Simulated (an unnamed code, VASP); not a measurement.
## Two plane-wave programs on BaSr2O2

```
Ba Sr O
1.0
     4.22048    0.00000    0.00000
    -2.11024    3.65504    0.00000
     0.00000    0.00000   10.23805
Ba Sr O
1 2 2
Cartesian
  0.0000 0.0000 0.0000
  0.0000 2.4367 6.4136
  2.1102 1.2183 3.8245
  0.0000 2.4367 3.9392
  2.1102 1.2183 6.2988
```

Alike in both runs: functional PBE; k mesh 6 × 6 × 2; occupations gaussian, width 0.1 eV; no spin polarisation.

The unnamed code relaxed the structure, and its values are those at the end. VASP's run is a single point on that final structure, the one shown.

```csv
,VASP,unnamed code
version,VASP 6.6.1,unnamed code
potentials or method,"VASP PAW PBE potentials, release 64 (Ba_sv, Sr_sv, O)","scalar-relativistic, plane waves, PAW"
plane-wave cutoff (eV),520,420
valence electrons in the cell,42,42
```

VASP gave:

```
gap on the k mesh at the Fermi level (eV) : none
pressure (GPa)                            : 0.3
rms of the force components (eV/Å)        : 0.021
```

Task: Estimate the unnamed code's values.

Result: gap on the k mesh at the Fermi level (eV): none; pressure (GPa): 0.0; rms of the force components (eV/Å): 0.002.

A gap of «none» marks a metal or a gap that the smearing closes. The functional is the same, so the differences come from potentials, cutoffs and numerics.

Spin-orbit coupling is off throughout.

Cost of the runs:

|  | unnamed code | VASP |
| --- | --- | --- |
| wall time | 80 s | not given |
| run on | 1 thread | 1 core |
| processor | Arm Neoverse V1 | Intel Xeon 6975P-C (Granite Rapids) |
| launch command | `dft run input.yaml --threads 1 --pin off --max-ram 2560MiB --backend cpu --events-out ev --progress --plain --runs-dir out` | `mpirun -np 1 vasp_std > vasp.out` |

Each time is that of a single run on a shared host, so it is rough. The unnamed code's time covers its whole relaxation, of 17 steps. The unnamed code was a development build. These times show the scale of the cost.
